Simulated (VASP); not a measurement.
Input of a VASP 6.6.1 run:

The input POSCAR:

```
ZrO2
1.0
    4.8676509969      0.0000000000      0.0000000000
    0.0000000000      4.8676509969      0.0000000000
    0.0000000000      0.0000000000      3.2570304788
Zr O
2 4
Direct
    0.0000000000      0.0000000000      0.0115135551
    0.5000000000      0.5000000000      0.4884864449
    0.6942437748      0.3057562252     -0.0038477737
    0.1942437748      0.1942437748      0.5038477737
    0.8057562252      0.8057562252      0.5038477737
    0.3057562252      0.6942437748     -0.0038477737
```

Contents of INCAR.step1:

```
SYSTEM = ZrO2
PREC = Accurate
ENCUT = 660
ISMEAR = 0
SIGMA = 0.05
LREAL = .False.
LASPH = .True.
NELM = 120
NBANDS = 33
GGA = PE
ALGO = Normal
EDIFF = 1E-5
LWAVE = .True.
LCHARG = .False.
GGA_COMPAT = .False.
```

The input INCAR.step2:

```
SYSTEM = ZrO2
PREC = Accurate
ENCUT = 660
EDIFF = 1E-6
ISMEAR = 0
SIGMA = 0.05
LREAL = .False.
LASPH = .True.
NELM = 120
ALGO = Normal
ISIF = 2
LWAVE = .False.
LCHARG = .False.
METAGGA = R2SCAN
LMIXTAU = .True.
NBANDS = 33
ISTART = 1
GGA_COMPAT = .False.
```

File KPOINTS:

```
regular mesh
0
Gamma
  6 6 8
  0 0 0
```

Potentials or basis: VASP PAW PBE potentials, release 64 (Zr_sv, O).

The run is started by

```bash
$ cat potpaw_PBE.64/Zr_sv/POTCAR potpaw_PBE.64/O/POTCAR > POTCAR
$ cp INCAR.step1 INCAR
$ mpirun -np 1 vasp_std > vasp.out
$ cp INCAR.step2 INCAR
$ mpirun -np 1 vasp_std > vasp.out
```

Problem. What does it give for the pressure?

Solution. 0.2 GPa.

Problem. Predict the band gap on the k mesh.

Solution. 4.12 eV.

Problem. What does it give for the largest force?

Solution. 0.203 eV/Å.

Stress tensor (GPa, compression positive):
```
0.09 0.00 0.00
0.00 0.09 0.00
0.00 0.00 0.37
```

Caveat: the cell differs from its parent crystal (atoms displaced along a vibrational mode); the PAW data sets were made with another functional, which shifts forces and pressure a little. A k mesh can miss the band edges.

Cost: the r2SCAN single point behind this (6 atoms in its input) took 14 min on one MPI rank of virtual AMD Turin. The host was shared, so the time is rough.
